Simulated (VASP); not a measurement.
Gd:

```
Gd
1.0
    -2.02500    2.02500    2.02500
     2.02500   -2.02500    2.02500
     2.02500    2.02500   -2.02500
Gd
1
Direct
  0.00000 0.00000 0.00000
```

This isn't the form of Gd at room conditions, which is hcp.

Base run:

* Program: VASP 6.6.1
* Functional: PBE
* Potentials or basis: VASP PAW PBE potentials, release 64 (Gd)
* Cutoff: 520 eV
* k mesh: 8 × 8 × 8
* Occupations: fermi-dirac, width 0.05 eV
* Spin: collinear spin, ferromagnetic start
* Starting moments: [10.5] μB
* Fixed moment: 10.5 μB

Its results: pressure 1.8 GPa; site moments Gd +8.14 μB.

Q: The run is repeated on the same cell with these changes: fixed moment from 10.5 μB to 14 μB; moments at the start from [10.5] to [14.0]. What comes out?

A: Pressure 9.9 GPa; site moments Gd +11.16 μB.

Caveats: the total moment is fixed, so each spin has its own Fermi level and the state may be an excited one; the cell stands under pressure (at least some runs).

Run times: of two timed runs behind this (PBE single point), the shorter needed 28 s of wall time and the longer 29 s, on one MPI rank of AMD EPYC 9R45 (Zen 5). Launch command: `mpirun -np 1 vasp_std > vasp.out`. The hosts were shared, so the times are rough.
